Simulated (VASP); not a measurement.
# Al3BN2 (P6/mmm) in VASP: notebook

The runs below take Al3BN2 through single point, with PBE.

Everything below comes from runs of VASP 6.6.1. Logs are shortened: lines on timing, memory, paths and dates and some standing lists are left out, and cuts for length are marked.

## Step 1: The cell of the first run

Symmetry: P6/mmm, No. 191, hexagonal system. The conventional cell has a = 5.136 Å, b = 5.136 Å, c = 2.711 Å, α = 90.00°, β = 90.00°, γ = 120.00°. Within 2.8 Å of Al (site symmetry mmm) lie 4 N at 2.01 Å and 2 B at 2.57 Å and 6 Al at 2.57 to 2.71 Å. B (site symmetry 6/mmm) has 6 Al at 2.57 Å and 2 B at 2.71 Å and 12 N at 3.26 Å within 3.4 Å. Within 2.8 Å of N (site symmetry -6m2) lie 6 Al at 2.01 Å and 2 N at 2.71 Å.

The cell was generated, and may not be a known phase.

## Step 2: Single point, PBE

The input, INCAR:

```
SYSTEM = Al3BN2
  ALGO = Normal
  EDIFF = 1E-6
  ENCUT = 520
  GGA = PE
  ISIF = 2
  ISMEAR = 0
  LASPH = .TRUE.
  LCHARG = .TRUE.
  LELF = .TRUE.
  LREAL = .FALSE.
  LVHAR = .TRUE.
  LWAVE = .FALSE.
  NBANDS = 20
  NELM = 100
  PREC = Accurate
  SIGMA = 0.1
```

The input, KPOINTS:

```
k-points
0
G
  12 12 14
  0 0 0
```

The input, POSCAR:

```
Al3BN2
1.0
    5.1360416328      0.0000000000      0.0000000000
   -2.5680208164      4.4479425289      0.0000000000
    0.0000000000      0.0000000000      2.7112564980
Al B N
3 1 2
Direct
    0.5000000000      0.0000000000      0.5000000000
    0.0000000000      0.5000000000      0.5000000000
    0.5000000000      0.5000000000      0.5000000000
    0.0000000000      0.0000000000      0.5000000000
    0.3333333333      0.6666666667      0.0000000000
    0.6666666667      0.3333333333      0.0000000000
```

Potentials or basis: VASP PAW PBE potentials, release 64 (Al, B, N).

On the command line:

```console
> cat potpaw_PBE.64/Al/POTCAR potpaw_PBE.64/B/POTCAR potpaw_PBE.64/N/POTCAR > POTCAR
> mpirun -np 1 vasp_std > vasp.out
```

OUTCAR:

```text
SYSTEM = Al3BN2
   EDIFF = 1E-6
   ENCUT = 520
   GGA = PE
   ISIF = 2
   ISMEAR = 0
   LASPH = .TRUE.
   LREAL = .FALSE.
   NELM = 100
   PREC = Accurate

 ion  position               nearest neighbor table
   1  0.500  0.000  0.500-   5 2.01   6 2.01   5 2.01   6 2.01   4 2.57   4 2.57   2 2.57   3 2.57
                             3 2.57   2 2.57
   2  0.000  0.500  0.500-   5 2.01   6 2.01   5 2.01   6 2.01   3 2.57   3 2.57   4 2.57   4 2.57
                             1 2.57   1 2.57
   3  0.500  0.500  0.500-   5 2.01   6 2.01   5 2.01   6 2.01   2 2.57   2 2.57   4 2.57   1 2.57
                             1 2.57   4 2.57
   4  0.000  0.000  0.500-   1 2.57   1 2.57   3 2.57   2 2.57   2 2.57   3 2.57
   5  0.333  0.667  0.000-   2 2.01   2 2.01   1 2.01   1 2.01   3 2.01   3 2.01
   6  0.667  0.333  0.000-   2 2.01   2 2.01   1 2.01   1 2.01   3 2.01   3 2.01

  LATTYP: Found a hexagonal cell.
 ALAT       =     5.1360416328
 C/A-ratio  =     0.5278883412

  Lattice vectors:

 A1 = (   5.1360416328,   0.0000000000,   0.0000000000)
 A2 = (  -2.5680208164,   4.4479425289,   0.0000000000)
 A3 = (   0.0000000000,   0.0000000000,   2.7112564980)

Analysis of symmetry for initial positions (statically):
=====================================================================
 Subroutine PRICEL returns:
 Original cell was already a primitive cell.

 Routine SETGRP: Setting up the symmetry group for a
 hexagonal supercell.

 Subroutine GETGRP returns: Found 24 space group operations
 (whereof 24 operations were pure point group operations)
 out of a pool of 24 trial point group operations.

The static configuration has the point symmetry D_6h.

Analysis of symmetry for dynamics (positions and initial velocities):
=====================================================================
 Subroutine PRICEL returns:
 Original cell was already a primitive cell.

 Routine SETGRP: Setting up the symmetry group for a
 hexagonal supercell.

 Subroutine GETGRP returns: Found 24 space group operations
 (whereof 24 operations were pure point group operations)
 out of a pool of 24 trial point group operations.

The dynamic configuration has the point symmetry D_6h.

 Subroutine INISYM returns: Found 24 space group operations
 (whereof 24 operations are pure point group operations),
 and found     1 'primitive' translations

----------------------------------------------------------------------------------------

                                     Primitive cell

  volume of cell :      61.9382

  direct lattice vectors                    reciprocal lattice vectors
     5.136041633  0.000000000  0.000000000     0.194702472  0.112411524  0.000000000
    -2.568020816  4.447942529  0.000000000     0.000000000  0.224823049  0.000000000
     0.000000000  0.000000000  2.711256498     0.000000000  0.000000000  0.368832680

  length of vectors
     5.136041633  5.136041633  2.711256498     0.224823049  0.224823049  0.368832680

  position of ions in fractional coordinates (direct lattice)
     0.500000000  0.000000000  0.500000000
     1.000000000  0.500000000  0.500000000
     0.500000000  0.500000000  0.500000000
     0.000000000  0.000000000  0.500000000
     0.333333333  0.666666667  0.000000000
     0.666666667  0.333333333  0.000000000

  ion indices of the primitive-cell ions
   primitive index   ion index
                 1           1
                 2           2
                 3           3
                 4           4
                 5           5
                 6           6

----------------------------------------------------------------------------------------

 KPOINTS: k-points

Automatic generation of k-mesh.
 Grid dimensions read from file:
 generate k-points for:   12   12   14

 Generating k-lattice:

  Cartesian coordinates                     Fractional coordinates (reciprocal lattice)
     0.016225206  0.009367627  0.000000000     0.083333333 -0.000000000  0.000000000
     0.000000000  0.018735254  0.000000000     0.000000000  0.083333333  0.000000000
     0.000000000  0.000000000  0.026345191     0.000000000  0.000000000  0.071428571

  Length of vectors
     0.018735254  0.018735254  0.026345191

  Shift w.r.t. Gamma in fractional coordinates (k-lattice)
     0.000000000  0.000000000  0.000000000

 Subroutine IBZKPT returns following result:
 ===========================================

 Found    152 irreducible k-points:

 Following reciprocal coordinates:
            Coordinates               Weight
  0.000000  0.000000  0.000000      1.000000
  0.083333 -0.000000  0.000000      6.000000
  0.166667  0.000000  0.000000      6.000000
  0.250000 -0.000000  0.000000      6.000000
  0.333333  0.000000  0.000000      6.000000
  0.416667  0.000000  0.000000      6.000000
[... 16 lines left out ...]
  0.250000 -0.000000  0.071429     12.000000
  0.333333  0.000000  0.071429     12.000000
 [... further k-points ...]
   k-points           NKPTS =    152   k-points in BZ     NKDIM =    152   number of bands    NBANDS=     20
   number of dos      NEDOS =    301   number of ions     NIONS =      6
   total plane-waves  NPLWV =  32000
   dimension x,y,z NGX =    40 NGY =   40 NGZ =   20
   dimension x,y,z NGXF=    80 NGYF=   80 NGZF=   40
   ions per type =               3   1   2
   NGX,Y,Z   is equivalent  to a cutoff of  12.95, 12.95, 12.26 a.u.
   NGXF,Y,Z  is equivalent  to a cutoff of  25.89, 25.89, 24.53 a.u.
 SYSTEM =  Al3BN2
   PREC   = accura    normal or accurate (medium, high low for compatibility)
   ISTART =      0    job   : 0-new  1-cont  2-samecut
   ICHARG =      2    charge: 1-file 2-atom 10-const
   ISPIN  =      1    spin polarized calculation?
   LNONCOLLINEAR =      F non collinear calculations
   LSORBIT =      F    spin-orbit coupling
   LASPH  =      T    aspherical Exc in radial PAW
   ENCUT  =  520.0 eV  38.22 Ry    6.18 a.u.   9.55  9.55  5.04*2*pi/ulx,y,z
   NELM   =    100;   NELMIN=  2; NELMDL= -5     # of ELM steps
   EDIFF  = 0.1E-05   stopping-criterion for ELM
   LREAL  =      F    real-space projection
   EDIFFG = 0.1E-04   stopping-criterion for IOM
   NSW    =      0    number of steps for IOM
   IBRION =     -1    ionic relax: 0-MD 1-quasi-New 2-CG
   NFREE  =      0    steps in history (QN), initial steepest desc. (CG)
   ISIF   =      2    stress and relaxation
   ISYM   =      2    0-nonsym 1-usesym 2-fastsym
   POTIM  = 0.5000    time-step for ionic-motion
   TEBEG  =    0.0;   TEEND  =   0.0 temperature during run
   PSTRESS=    0.0 pullay stress
   NELECT =      22.0000    total number of electrons
   NUPDOWN=      -1.0000    fix difference up-down
   EMIN   =  10.00;   EMAX   =-10.00  energy-range for DOS
   EFERMI =   0.00;   METHOD = LEGACY
   ISMEAR =     0;   SIGMA  =   0.10  broadening in eV -4-tet -1-fermi 0-gaus
   EFERMI_NEDOS =   21; number of points for ismear=-14 and -15
   IALGO  =     38    algorithm
   IMIX   =      4    mixing-type and parameters
     AMIX     =   0.40;   BMIX     =  1.00
     AMIX_MAG =   1.60;   BMIX_MAG =  1.00
  volume/ion in A,a.u.               =      10.32        69.66
  Fermi-wavevector in a.u.,A,eV,Ry     =   1.159390  2.190930 18.288756  1.344186
  Thomas-Fermi vector in A             =   2.295983
   LORBIT       =      0    0 simple, 1 ext, 2 COOP (PROOUT), +10 PAW based schemes
   GGA     = PE    functional components
   LHFCALC =     F    Hartree Fock is set to
   AEXX    =    0.0000 exact exchange contribution
   IVDW    =     0    specifies the selected vdW correction
   LEPSILON=     F    determine dielectric tensor
   LRPA    =     F    only Hartree local field effects (RPA)
 non-spin polarized calculation
 Gauss-broadening in eV      SIGMA  =   0.10
  energy-cutoff  :      520.00
  volume of cell :       61.94
 maximum number of plane-waves:      1708
 NGX is ok and might be reduce to    40

 number of electron      22.0000002 magnetization

 Free energy of the ion-electron system (eV)
  ---------------------------------------------------
  ext. energy  EPLUGINS =         0.00000000
  ---------------------------------------------------
  free energy    TOTEN  =       -35.49082206 eV

  energy without entropy =      -35.47654661  energy(sigma->0) =      -35.48368434

 E-fermi :   8.0802     XC(G=0): -11.2066

 val. band max:        8.0798630062   @ k =   0.0833   0.0833   0.0714
 cond. band min:       8.0903998632   @ k =   0.4167   0.1667   0.2857
 fundamental gap:      0.0105368570
 Fermi energy:         8.0802412810

 k-point     1 :       0.0000    0.0000    0.0000
  band No.  band energies     occupation
      1      -9.6141      2.00000
      2      -7.7774      2.00000
      3       0.4728      2.00000
      4       0.4728      2.00000
      5       1.4558      2.00000
      6       2.3666      2.00000
[... 12 lines left out ...]
     19      17.4827      0.00000
     20      18.5544      0.00000

 k-point     2 :       0.0833   -0.0000    0.0000
  band No.  band energies     occupation
      1      -9.5904      2.00000
      2      -7.8118      2.00000
      3       0.4003      2.00000
      4       0.4408      2.00000
      5       1.2450      2.00000
      6       2.4901      2.00000
[... 12 lines left out ...]
     19      17.4918      0.00000
     20      18.4007      0.00000

 k-point     3 :       0.1667    0.0000    0.0000
  band No.  band energies     occupation
      1      -9.5213      2.00000
      2      -7.9102      2.00000
      3       0.2150      2.00000
      4       0.2334      2.00000
      5       1.2049      2.00000
      6       2.8034      2.00000
[... 12 lines left out ...]
     19      17.6083      0.00000
     20      18.0376      0.00000

 k-point     4 :       0.2500   -0.0000    0.0000
  band No.  band energies     occupation
      1      -9.4119      2.00000
      2      -8.0587      2.00000
      3      -0.1328      2.00000
      4       0.0511      2.00000
      5       1.4832      2.00000
      6       3.2065      2.00000
[... 429 lines left out ...]
 k-point    23 :       0.2500   -0.0000    0.0714
  band No.  band energies     occupation
      1      -9.3387      2.00000
      2      -7.9971      2.00000
      3      -0.0538      2.00000
      4       0.1302      2.00000
      5       1.5438      2.00000
      6       3.2727      2.00000
[... 12 lines left out ...]
     19      17.6163      0.00000
     20      17.7310      0.00000

 k-point    24 :       0.3333    0.0000    0.0714
  band No.  band energies     occupation
      1      -9.2017      2.00000
      2      -8.1715      2.00000
      3      -0.3461      2.00000
      4      -0.0194      2.00000
      5       1.9744      2.00000
      6       3.6711      2.00000
[... 12 lines left out ...]
     19      17.2648      0.00000
     20      18.2874      0.00000

 [... further k-points ...]
[... 5 lines left out ...]
  --------------------------------------------------------------------------------------
  -------------------------------------------------------------------------------------
  Total       -0.0672811     -0.0672811     -0.0918323      0.0000000     -0.0000000      0.0000000
  in kB       -1.7403856     -1.7403856     -2.3754597      0.0000000     -0.0000000      0.0000000
  external PRESSURE =      -1.9520769 kB  Pullay stress =       0.0000000 kB

 VOLUME and BASIS-vectors are now :
 -----------------------------------------------------------------------------
  energy-cutoff  :      520.00
  volume of cell :       61.94
      direct lattice vectors                 reciprocal lattice vectors
     5.136041633  0.000000000  0.000000000     0.194702472  0.112411524  0.000000000
    -2.568020816  4.447942529  0.000000000     0.000000000  0.224823049  0.000000000
     0.000000000  0.000000000  2.711256498     0.000000000  0.000000000  0.368832680

 POSITION                                       TOTAL-FORCE (eV/Angst)
 -----------------------------------------------------------------------------------
      2.56802      0.00000      1.35563        -0.000000      0.000000      0.000000
     -1.28401      2.22397      1.35563        -0.000000      0.000000      0.000000
      1.28401      2.22397      1.35563        -0.000000      0.000000      0.000000
      0.00000      0.00000      1.35563        -0.000000      0.000000      0.000000
     -0.00000      2.96530      0.00000         0.000000     -0.000000      0.000000
      2.56802      1.48265      0.00000        -0.000000      0.000000     -0.000000
 -----------------------------------------------------------------------------------
    total drift:                                0.000000     -0.000000      0.000000

  FREE ENERGIE OF THE ION-ELECTRON SYSTEM (eV)
  ---------------------------------------------------
  free  energy   TOTEN  =       -35.4908220576 eV

  energy  without entropy=      -35.4765466132  energy(sigma->0) =      -35.48368434
```

Run time: 85 s. Hardware: 1 thread of Intel Xeon Platinum 8488C (Sapphire Rapids), shared host; peak memory 0.29 GiB.

What came out:

```yaml
Free_energy: -35.4908 eV
Pressure: -0.2 GPa
Band_gap_on_the_k_mesh: zero (bands 11 and 12 overlap by 1.11 eV)
```

## Step 3: Single point, PBE, collinear spin, ferromagnetic start

This run uses another cell than the first one, of 27.20 Å³/atom.

The input, INCAR:

```
SYSTEM = Al3BN2
PREC = Accurate ; ENCUT = 520
EDIFF = 1E-6 ; ISMEAR = 0
SIGMA = 0.1 ; LREAL = .FALSE.
LASPH = .TRUE. ; NELM = 150
ALGO = Normal ; ISIF = 2
LWAVE = .FALSE. ; LCHARG = .TRUE.
ISPIN = 2 ; MAGMOM = 0 0 0 0 1 1
LORBIT = 11 ; GGA = PE
LELF = .TRUE. ; LVHAR = .TRUE.
NBANDS = 24
```

The input, KPOINTS:

```
regular mesh
0
G
  6 6 4
  0 0 0
```

The input, POSCAR:

```
Al3BN2
1.0
    5.6527816800      0.0000000000      0.0000000000
   -2.8263908400      4.8954525400      0.0000000000
    0.0000000000      0.0000000000      5.8982427100
Al B N
3 1 2
Direct
    0.5000000000      0.0000000000      0.5000000000
    0.0000000000      0.5000000000      0.5000000000
    0.5000000000      0.5000000000      0.5000000000
    0.0000000000      0.0000000000      0.5000000000
    0.3333333300      0.6666666700      0.0000000000
    0.6666666700      0.3333333300      0.0000000000
```

Potentials or basis: VASP PAW PBE potentials, release 64 (Al, B, N).

On the command line:

```console
> cat potpaw_PBE.64/Al/POTCAR potpaw_PBE.64/B/POTCAR potpaw_PBE.64/N/POTCAR > POTCAR
> mpirun -np 1 vasp_std > vasp.out
```

Run time: 2.5 min. Hardware: 1 thread of Intel Xeon Platinum 8488C (Sapphire Rapids), shared host; peak memory 0.39 GiB.

It converged, with:

- Free energy: -19.5659 eV
- Pressure: -8.0 GPa
- Net moment: 4.47 μB per cell
- Site moments: Al -0.01; B -0.02; N +1.58 μB
- Valence electrons inside the program's atomic spheres: Al 0.71; B 1.39; N 3.30

Stress tensor (GPa, compression positive):
```
-7.88  0.00  0.00
 0.00 -7.88  0.00
 0.00  0.00 -8.15
```

Levels at points of the mesh, in eV from the Fermi level:
Spin up:
```csv
k point,band 11,band 12,band 13,band 14,band 15,band 16
"(0.00, 0.00, 0.00)",-2.16,-1.71,-1.71,-0.89,-0.89,0.48
"(0.50, 0.00, 0.00)",-2.11,-1.82,0.64,1.13,1.82,2.22
"(0.00, 0.00, 0.50)",-1.97,-1.72,-1.24,-1.24,-0.93,-0.74
"(0.50, 0.00, 0.50)",-1.81,-1.53,0.53,1.09,1.24,1.70
```
Spin down:
```
           k point  band 7  band 8  band 9  band 10  band 11  band 12
(0.00, 0.00, 0.00)   -2.16   -2.15   -1.62    -1.62     0.23     1.03
(0.50, 0.00, 0.00)   -1.28   -0.80    0.38     0.41     0.65     1.10
(0.00, 0.00, 0.50)   -2.18   -1.35   -1.35    -0.91     0.26     0.26
(0.50, 0.00, 0.50)   -0.62   -0.02    0.23     0.48     0.87     1.30
```

Caveat: the cell stands under tension.
